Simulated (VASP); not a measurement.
Input of a VASP 6.6.1 run:

Contents of INCAR:

```
PREC = Accurate ; ENCUT = 520
EDIFF = 1E-6 ; ISMEAR = -1
SIGMA = 0.03 ; LREAL = False
LASPH = True ; NELM = 60
ALGO = Normal ; ISIF = 2
LWAVE = False ; LCHARG = False
GGA = PS ; NBANDS = 35
```

The input KPOINTS:

```
regular mesh
0
Gamma
  9 9 2
```

POSCAR

```
RuS2
1.0
    3.3958385437     -0.0000000031      0.0000000000
   -1.6979192692      2.9408824476      0.0000000000
    0.0000000000      0.0000000000     10.2054443991
Ru S
2 4
Direct
    0.3333333333      0.6666666667      0.6259886947
    0.6666666667      0.3333333333      0.1259886947
    0.6666666667      0.3333333333      0.7509792523
    0.3333333333      0.6666666667      0.2509792523
    0.0000000000      0.0000000000     -0.0019659470
    0.0000000000      0.0000000000      0.4980340530
```

Potentials or basis: VASP PAW PBE potentials, release 64 (Ru_pv, S).

Command:

```console
$ cat potpaw_PBE.64/Ru_pv/POTCAR potpaw_PBE.64/S/POTCAR > POTCAR
$ mpirun -np 1 vasp_std > vasp.out
```

Task: What does it give for the band gap on the k mesh?

Result: Zero (bands 26 and 27 overlap by 0.36 eV).

Task: Predict the largest force.

Result: 0.012 eV/Å.

Stress tensor (GPa, compression positive):
```
-0.15  0.00  0.00
 0.00 -0.15  0.00
 0.00  0.00 -0.05
```

Caveat: the PAW data sets were made with another functional, which shifts forces and pressure a little.

Run time: the PBEsol single point behind this (6 atoms in its input) took 93 s (wall time) on one MPI rank of Intel Xeon 6975P-C (Granite Rapids). The host was shared with other jobs, which can slow a run.
